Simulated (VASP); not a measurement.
# Ir (P6_3/mmc) in VASP: elastic constants with PBE

Aim: the elastic constants of Ir with PBE.

Program: VASP 6.6.1. These are calculated values, not measurements. Logs are shortened: lines on timing, memory, paths and dates and some standing lists are left out, and cuts for length are marked.

## Step 1: The cell of the first run

Symmetry: P6_3/mmc, No. 194, hexagonal system. The conventional cell has a = 2.732 Å, b = 2.732 Å, c = 4.428 Å, α = 90.00°, β = 90.00°, γ = 120.00°. Within 3.6 Å of Ir (site symmetry -6m2) lie 12 Ir at 2.72 to 2.73 Å.

This isn't the form of Ir at room conditions, which is fcc.

## Step 2: Elastic constants, PBE

INCAR reads:

```
ALGO = Normal
EDIFF = 1E-8
ENCUT = 600
GGA = PE
IBRION = 6
ISIF = 3
ISMEAR = -1
LASPH = T
LCHARG = T
LREAL = F
LWAVE = F
NELM = 60
NFREE = 2
NSW = 1
POTIM = 0.015
PREC = Accurate
SIGMA = 0.15
```

KPOINTS reads:

```
k-points
0
Gamma
  18 18 10
```

POSCAR reads:

```
Ir
1.0
    2.7323467156      0.0000000000      0.0000000000
   -1.3661733578      2.3662816677      0.0000000000
    0.0000000000      0.0000000000      4.4278475092
Ir
2
Direct
    0.6666666667      0.3333333333      0.7500000000
    0.3333333333      0.6666666667      0.2500000000
```

Potentials or basis: VASP PAW PBE potentials, release 64 (Ir).

Launch:

```bash
$ cat potpaw_PBE.64/Ir/POTCAR > POTCAR
$ mpirun -np 1 vasp_std > vasp.out
```

OUTCAR:

```text
EDIFF = 1E-8
   ENCUT = 600
   GGA = PE
   IBRION = 6
   ISIF = 3
   ISMEAR = -1
   LASPH = T
   LREAL = F
   NELM = 60
   NFREE = 2
   NSW = 1
   POTIM = 0.015
   PREC = Accurate

 ion  position               nearest neighbor table
   1  0.667  0.333  0.750-   2 2.72   2 2.72   2 2.72   2 2.72   2 2.72   2 2.72
   2  0.333  0.667  0.250-   1 2.72   1 2.72   1 2.72   1 2.72   1 2.72   1 2.72

  LATTYP: Found a hexagonal cell.
 ALAT       =     2.7323467156
 C/A-ratio  =     1.6205291532

  Lattice vectors:

 A1 = (   2.7323467156,   0.0000000000,   0.0000000000)
 A2 = (  -1.3661733578,   2.3662816677,   0.0000000000)
 A3 = (   0.0000000000,   0.0000000000,   4.4278475092)

Analysis of symmetry for initial positions (statically):
=====================================================================
 Subroutine PRICEL returns:
 Original cell was already a primitive cell.

 Routine SETGRP: Setting up the symmetry group for a
 hexagonal supercell.

 Subroutine GETGRP returns: Found 24 space group operations
 (whereof 12 operations were pure point group operations)
 out of a pool of 24 trial point group operations.

The static configuration has the point symmetry D_3d.
 The point group associated with its full space group is D_6h.

Analysis of symmetry for dynamics (positions and initial velocities):
=====================================================================
 Subroutine PRICEL returns:
 Original cell was already a primitive cell.

 Routine SETGRP: Setting up the symmetry group for a
 hexagonal supercell.

 Subroutine GETGRP returns: Found 24 space group operations
 (whereof 12 operations were pure point group operations)
 out of a pool of 24 trial point group operations.

The dynamic configuration has the point symmetry D_3d.
 The point group associated with its full space group is D_6h.

 Subroutine INISYM returns: Found 24 space group operations
 (whereof 12 operations are pure point group operations),
 and found     1 'primitive' translations

----------------------------------------------------------------------------------------

                                     Primitive cell

  volume of cell :      28.6283

  direct lattice vectors                    reciprocal lattice vectors
     2.732346716  0.000000000  0.000000000     0.365985764  0.211301979  0.000000000
    -1.366173358  2.366281668  0.000000000     0.000000000  0.422603959  0.000000000
     0.000000000  0.000000000  4.427847509     0.000000000  0.000000000  0.225843369

  length of vectors
     2.732346716  2.732346716  4.427847509     0.422603959  0.422603959  0.225843369

  position of ions in fractional coordinates (direct lattice)
     0.666666667  0.333333333  0.750000000
     0.333333333  0.666666667  0.250000000

  ion indices of the primitive-cell ions
   primitive index   ion index
                 1           1
                 2           2

----------------------------------------------------------------------------------------

 KPOINTS: k-points

Automatic generation of k-mesh.
 Grid dimensions read from file:
 generate k-points for:   18   18   10

 Generating k-lattice:

  Cartesian coordinates                     Fractional coordinates (reciprocal lattice)
     0.020332542  0.011738999  0.000000000     0.055555556  0.000000000  0.000000000
[... 115 lines left out ...]
  -------------------------------------------------------------------------------------
  Total        1.3705710      1.3705710      1.3786082     -0.0000000      0.0000000      0.0000000
  in kB       76.7038593     76.7038593     77.1536629     -0.0000000      0.0000000      0.0000000
  external PRESSURE =      76.8537938 kB  Pullay stress =       0.0000000 kB
[... 89 lines left out ...]
  FREE ENERGIE OF THE ION-ELECTRON SYSTEM (eV)
  ---------------------------------------------------
  free  energy   TOTEN  =       -17.5945023226 eV

  energy  without entropy=      -17.4220906316  energy(sigma->0) =      -17.50829648

[... ionic steps 4 to 14 ...]

--------------------------------------- Ionic step       15  -------------------------------------------

 number of electron      17.9999999 magnetization

------------------------ aborting loop because EDIFF is reached ----------------------------------------
[... 67 lines left out ...]
--------------------------------------- Ionic step       17  -------------------------------------------

 number of electron      18.0000000 magnetization

 Free energy of the ion-electron system (eV)
  ---------------------------------------------------
  ext. energy  EPLUGINS =         0.00000000
  ---------------------------------------------------
  free energy    TOTEN  =       -17.62711651 eV

  energy without entropy =      -17.44977031  energy(sigma->0) =      -17.53844341

 E-fermi :  10.3146     XC(G=0): -13.9172

 val. band max:       10.3142559860   @ k =  -0.1111   0.3889   0.2000
 cond. band min:      10.3149876601   @ k =   0.2222   0.1111   0.5000
 fundamental gap:      0.0007316740
 Fermi energy:        10.3145955178

 k-point     1 :       0.0000    0.0000    0.0000
  band No.  band energies     occupation
      1      -0.7900      2.00000
      2       2.2514      2.00000
      3       6.4457      2.00000
      4       6.5372      2.00000
      5       6.5372      2.00000
      6       7.1850      2.00000
      7       7.1850      2.00000
      8       7.9756      2.00000
      9       7.9756      2.00000
     10       9.5371      1.98885
     11      10.5962      0.26535
     12      10.5962      0.26535
     13      17.3127      0.00000
[... 354 lines left out ...]
  band No.  band energies     occupation
      1       3.2049      2.00000
      2       3.2963      2.00000
      3       3.6257      2.00000
      4       6.1400      2.00000
      5       6.3176      2.00000
      6       6.8007      2.00000
      7       7.3776      2.00000
      8      10.4969      0.45760
      9      10.9530      0.02796
     10      11.0840      0.01177
     11      12.8416      0.00000
     12      15.9776      0.00000
     13      18.4327      0.00000

 [... further k-points ...]

------------------------ aborting loop because EDIFF is reached ----------------------------------------

  FORCE on cell =-STRESS in cart. coord.  units (eV):
  Direction    XX          YY          ZZ          XY          YZ          ZX
  --------------------------------------------------------------------------------------
  -------------------------------------------------------------------------------------
  Total        1.3763711      1.3763711      1.3916700      0.0000000      0.0000000      0.0000000
  in kB       77.0284612     77.0284612     77.8846610      0.0000000      0.0000000      0.0000000
  external PRESSURE =      77.3138611 kB  Pullay stress =       0.0000000 kB
[... 17 lines left out ...]
  FREE ENERGIE OF THE ION-ELECTRON SYSTEM (eV)
  ---------------------------------------------------
  free  energy   TOTEN  =       -17.6271165092 eV

  energy  without entropy=      -17.4497703118  energy(sigma->0) =      -17.53844341

 INTERNAL STRAIN TENSORS FROM STRAINED CELLS
 ============================================

 INTERNAL STRAIN TENSOR FOR ION    1 for displacements in x,y,z  (eV/Angst):
          X           Y           Z          XY          YZ          ZX
  --------------------------------------------------------------------------------
  x    -0.00000    -0.00000    -0.00000     1.70454     0.00000     0.00000
  y     1.71636    -1.70493     0.00000     0.00003    -0.00001     0.00001
  z     0.00000     0.00000     0.00000     0.00000    -0.00062     0.00000

 INTERNAL STRAIN TENSORS FROM DISPLACED ATOMS
 ============================================

 INTERNAL STRAIN TENSOR FOR ION    1 for displacements in x,y,z  (eV/Angst):
          X           Y           Z          XY          YZ          ZX
  --------------------------------------------------------------------------------
  x     0.00000     0.00000     0.00000     1.70332     0.00000     0.00000
  y     1.70332    -1.70332     0.00000     0.00000     0.00000     0.00000
  z    -0.00000     0.00000    -0.00000     0.00000     0.00000     0.00000

 INTERNAL STRAIN TENSOR FOR ION    2 for displacements in x,y,z  (eV/Angst):
          X           Y           Z          XY          YZ          ZX
  --------------------------------------------------------------------------------
  x     0.00000     0.00000     0.00000    -1.70332     0.00000     0.00000
  y    -1.70332     1.70332     0.00000     0.00000     0.00000     0.00000
  z     0.00000    -0.00000     0.00000     0.00000     0.00000     0.00000

 Eigenvectors and eigenvalues of the dynamical matrix
 ----------------------------------------------------

   1 f  =    6.072333 THz    38.153591 2PiTHz  202.551215 cm-1    25.113139 meV
             X         Y         Z           dx          dy          dz
      1.366173  0.788761  3.320886     0.000000   -0.000000    0.707107
     -0.000000  1.577521  1.106962     0.000000    0.000000   -0.707107
[... 21 lines left out ...]
   6 f  =    0.000000 THz     0.000000 2PiTHz    0.000000 cm-1     0.000000 meV
             X         Y         Z           dx          dy          dz
      1.366173  0.788761  3.320886    -0.707107    0.000000    0.000000
     -0.000000  1.577521  1.106962    -0.707107    0.000000    0.000000

--------------------------------------------------------------------------------------------------------

 ELASTIC MODULI CONTR FROM IONIC RELAXATION (kBar)
 Direction    XX          YY          ZZ          XY          YZ          ZX
 --------------------------------------------------------------------------------
 XX         -32.2346     32.2346     -0.0000     -0.0000      0.0000      0.0000
 YY          32.2346    -32.2346      0.0000      0.0000      0.0000      0.0000
 ZZ          -0.0000      0.0000     -0.0000      0.0000      0.0000      0.0000
 XY          -0.0000      0.0000      0.0000    -32.2346      0.0000      0.0000
 YZ           0.0000      0.0000      0.0000      0.0000      0.0000      0.0000
 ZX           0.0000      0.0000      0.0000      0.0000      0.0000      0.0000
 --------------------------------------------------------------------------------

 TOTAL ELASTIC MODULI (kBar)
 Direction    XX          YY          ZZ          XY          YZ          ZX
 --------------------------------------------------------------------------------
 XX        6355.9941   2202.0133   2531.7072     -0.0000      0.0000     -0.0000
 YY        2202.0133   6355.9941   2531.7072      0.0000      0.0000      0.0000
 ZZ        2531.7072   2531.7072   6313.1039     -0.0000      0.0000      0.0000
 XY          -0.0000      0.0000     -0.0000   2076.9904      0.0000     -0.0000
 YZ           0.0000      0.0000      0.0000      0.0000    981.5570      0.0000
 ZX          -0.0000      0.0000      0.0000     -0.0000      0.0000    981.5572
 --------------------------------------------------------------------------------
```

It took 76 min on 1 thread of Oxide Virtual Turin-like, shared host; peak memory 0.77 GiB.

Results:

```yaml
Voigt_bulk_modulus: 381 GPa
Highest_phonon_frequency_at_Γ: 203 cm⁻¹
```

Phonon frequencies in cm⁻¹ (negative: imaginary):
| q point | frequencies |
| --- | --- |
| (0.000, 0.000, 0.000) | 0 0 0 119 119 203 |

Elastic tensor in Voigt notation (GPa, in the Cartesian axes of the cell as first typed):
```
643 228 261   0   0   0
228 643 261   0   0   0
261 261 639   0   0   0
  0   0   0  98   0   0
  0   0   0   0  98   0
  0   0   0   0   0 208
```

Clamped-ion elastic tensor (GPa):
```
647 225 261   0   0   0
225 647 261   0   0   0
261 261 639   0   0   0
  0   0   0  98   0   0
  0   0   0   0  98   0
  0   0   0   0   0 211
```

Note on the elastic constants: the cell is under a pressure of 7.7 GPa, the mean of the first three numbers on OUTCAR's first "in kB" line. With IBRION = 6, VASP's tables follow a convention in which the nine constants of the upper-left block (C11, C12, …, C33) lack the cell's pressure, while stability, moduli and sound speeds follow from the slopes of stress against strain, which include it. So 7.7 GPa was added to those nine, and the others, such as C44, are unchanged. That makes C11 643 GPa in place of 636, and the Voigt bulk modulus 381 GPa in place of 373. The table in the OUTCAR excerpt is as VASP printed it.

Caveat: the cell is under stress, which shifts elastic constants; spin-orbit coupling is left out, which moves the levels of the heavy elements.
